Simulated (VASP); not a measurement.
# AlAs2 (P4/nmm) in VASP: further runs, part 2 of 2

VASP 6.6.1.

## Step 4: Single point, PBE

This run uses another cell than the first one, of 17.46 Å³/atom.

File INCAR:

```
SYSTEM = AlAs2
ALGO     = Normal         ! electronic algorithm
EDIFF    = 1E-6           ! SCF threshold, eV
ENCUT    = 500            ! plane-wave cutoff, eV
GGA      = PE             ! functional
GGA_COMPAT= .False.      
ISIF     = 2              ! what is computed and relaxed
ISMEAR   = 0              ! smearing method
LASPH    = .True.         ! aspherical terms in the spheres
LCHARG   = .False.        ! write CHGCAR
LREAL    = .False.        ! projectors in reciprocal space
LWAVE    = .False.        ! write WAVECAR
NBANDS   = 22             ! bands
NELM     = 120            ! most SCF steps
PREC     = Accurate       ! precision mode
SIGMA    = 0.1            ! smearing width, eV
```

File KPOINTS:

```
k-points
0
Gamma
  4 4 4
  0 0 0
```

File POSCAR:

```
AlAs2
1.0
    4.0950848728      0.0000000000      0.0000000000
    0.0000000000      4.0950848728      0.0000000000
    0.0000000000      0.0000000000      6.2482870642
Al As
2 4
Direct
    0.0000000000      0.5000000000      0.7000000000
    0.5000000000      0.0000000000      0.3000000000
    0.0000000000      0.0000000000      0.0000000000
    0.5000000000      0.5000000000      0.0000000000
    0.0000000000      0.5000000000      0.2700000000
    0.5000000000      0.0000000000      0.7300000000
```

Potentials or basis: VASP PAW PBE potentials, release 64 (Al, As).

On the command line:

```bash
cat potpaw_PBE.64/Al/POTCAR potpaw_PBE.64/As/POTCAR > POTCAR
mpirun -np 1 vasp_std > vasp.out
```

OUTCAR:

```text
SYSTEM = AlAs2
   EDIFF = 1E-6
   ENCUT = 500
   GGA = PE
   ISIF = 2
   ISMEAR = 0
   LASPH = .True.
   LREAL = .False.
   NELM = 120
   PREC = Accurate

 ion  position               nearest neighbor table
   1  0.000  0.500  0.700-   5 2.69   4 2.78   3 2.78   3 2.78   4 2.78   6 2.90   6 2.90   6 2.90
                             6 2.90
   2  0.500  0.000  0.300-   6 2.69   4 2.78   3 2.78   4 2.78   3 2.78   5 2.90   5 2.90   5 2.90
                             5 2.90
   3  0.000  0.000  0.000-   5 2.65   6 2.65   5 2.65   6 2.65   1 2.78   1 2.78   2 2.78   2 2.78
                             4 2.90   4 2.90   4 2.90   4 2.90
   4  0.500  0.500  0.000-   5 2.65   6 2.65   6 2.65   5 2.65   2 2.78   1 2.78   1 2.78   2 2.78
                             3 2.90   3 2.90   3 2.90   3 2.90
   5  0.000  0.500  0.270-   3 2.65   4 2.65   3 2.65   4 2.65   1 2.69   2 2.90   2 2.90   2 2.90
                             2 2.90
   6  0.500  0.000  0.730-   3 2.65   4 2.65   4 2.65   3 2.65   2 2.69   1 2.90   1 2.90   1 2.90
                             1 2.90

  LATTYP: Found a simple tetragonal cell.
 ALAT       =     4.0950848728
 C/A-ratio  =     1.5258016032

  Lattice vectors:
[... 186 lines left out ...]
 cond. band min:       7.5706826963   @ k =   0.5000   0.0000   0.0000
 fundamental gap:      0.0404977259
 Fermi energy:         7.5308810599

 k-point     1 :       0.0000    0.0000    0.0000
  band No.  band energies     occupation
      1      -8.4993      2.00000
      2      -4.7294      2.00000
      3      -2.4124      2.00000
      4      -1.5926      2.00000
      5       1.1600      2.00000
      6       1.1600      2.00000
[... 439 lines left out ...]
     21      14.7724      0.00000
     22      14.7724      0.00000

------------------------ aborting loop because EDIFF is reached ----------------------------------------

  FORCE on cell =-STRESS in cart. coord.  units (eV):
  Direction    XX          YY          ZZ          XY          YZ          ZX
  --------------------------------------------------------------------------------------
  -------------------------------------------------------------------------------------
  Total       10.2553861     10.2553861      9.1476126      0.0000000      0.0000000      0.0000000
  in kB      156.8107412    156.8107412    139.8722493      0.0000000      0.0000000      0.0000000
  external PRESSURE =     151.1645772 kB  Pullay stress =       0.0000000 kB

 VOLUME and BASIS-vectors are now :
 -----------------------------------------------------------------------------
  energy-cutoff  :      500.00
  volume of cell :      104.78
      direct lattice vectors                 reciprocal lattice vectors
     4.095084873  0.000000000  0.000000000     0.244195183  0.000000000  0.000000000
     0.000000000  4.095084873  0.000000000     0.000000000  0.244195183  0.000000000
     0.000000000  0.000000000  6.248287064     0.000000000  0.000000000  0.160043863

 POSITION                                       TOTAL-FORCE (eV/Angst)
 -----------------------------------------------------------------------------------
      0.00000      2.04754      4.37380         0.000000      0.000000     -0.593838
      2.04754      0.00000      1.87449         0.000000      0.000000      0.593838
      0.00000      0.00000      0.00000         0.000000     -0.000000      0.000000
      2.04754      2.04754      0.00000         0.000000      0.000000      0.000000
      0.00000      2.04754      1.68704         0.000000      0.000000      2.780237
      2.04754      0.00000      4.56125         0.000000      0.000000     -2.780237
 -----------------------------------------------------------------------------------
    total drift:                                0.000000      0.000000      0.000000

  FREE ENERGIE OF THE ION-ELECTRON SYSTEM (eV)
  ---------------------------------------------------
  free  energy   TOTEN  =       -22.9002738648 eV

  energy  without entropy=      -22.8868320162  energy(sigma->0) =      -22.89355294
```

stdout:

```text
POSCAR found type information on POSCAR AlAs
 POSCAR found :  2 types and       6 ions
 scaLAPACK will be used
 LDA part: xc-table for (Slater+PW92), standard interpolation
 POSCAR, INCAR and KPOINTS ok, starting setup
 FFT: planning ... GRIDC
 FFT: planning ... GRID_SOFT
 FFT: planning ... GRID
 WAVECAR not read
 entering main loop
```

It took 30 s on 1 thread of Intel Xeon (Emerald Rapids), shared host; peak memory 0.2 GiB.

What came out:

```
Free energy            : -22.9003 eV
Pressure               : 15.1 GPa
Largest force          : 2.780 eV/Å
Band gap on the k mesh : zero (bands 13 and 14 overlap by 4.40 eV)
```

Forces on the atoms (eV/Å):
```
Al   0.000  0.000 -0.594
Al   0.000  0.000  0.594
As   0.000  0.000  0.000
As   0.000  0.000  0.000
As   0.000  0.000  2.780
As   0.000  0.000 -2.780
```

Caveat: the k points lie up to 0.38 Å⁻¹ apart, too coarse for converged energies and pressures of a metal; forces of over 1 eV/Å act on the atoms, so gaps and moduli don't describe the material at rest.

## Step 5: The runs side by side

| cell | k mesh | gap on the mesh (eV) | pressure (GPa) | largest force (eV/Å) |
| --- | --- | --- | --- | --- |
| a = 4.244, b = 4.244, c = 7.574 Å, 6 atoms, atomic positions A | 10 × 10 × 6 | none | 0.1 | 0.02 |
| a = 4.227, b = 4.227, c = 7.547 Å, 6 atoms, atomic positions B | 4 × 4 × 4 | none | 0.1 | 0.01 |
| a = 4.095, b = 4.095, c = 6.248 Å, 6 atoms, atomic positions C | 4 × 4 × 4 | none | 15.1 | 2.78 |

Alike in all rows: task single point; level PBE; potentials or basis VASP PAW PBE potentials, release 64 (Al, As); no spin polarisation; cutoff (eV) 500; smearing gaussian 0.1 eV.

Caveats: some runs use coarse meshes; forces of over 1 eV/Å act on the atoms, so gaps and moduli don't describe the material at rest (at least some runs).

Absolute energies hang on the potentials; compare differences alone.

The gap in the log of VASP goes by the Fermi energy; the results here count the filled bands.